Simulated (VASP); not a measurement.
Ni:

```
Ni
1.0
     0.00000    1.77280    1.77280
     1.77280    0.00000    1.77280
     1.77280    1.77280    0.00000
Ni
1
Direct
  0.00000 0.00000 0.00000
```

Base run:

- Program: VASP 6.6.1
- Functional: LDA
- Potentials or basis: VASP PAW LDA potentials, release 64 (Ni)
- Cutoff: 600 eV
- k mesh: 13 × 13 × 13
- Occupations: fermi-dirac, width 0.05 eV
- Spin: collinear spin, ferromagnetic start
- Starting moments: [2.0] μB

Its results: pressure -20.5 GPa; net moment 0.62 μB per cell; site moments Ni +0.62 μB.

Problem. The run is repeated on the same cell with these changes: k mesh from 13 × 13 × 13 to 7 × 7 × 7. What comes out?

Solution. Pressure -21.3 GPa; net moment 0.44 μB per cell; site moments Ni +0.45 μB.

Caveats: some runs use coarse meshes; the cell stands under tension (at least some runs).

Run times: of two timed runs behind this (LDA single point), the shorter needed 6.7 s of wall time and the longer 32 s, on one MPI rank of Intel Xeon (Emerald Rapids) or Intel Xeon 8481C. The hosts were shared with other jobs.
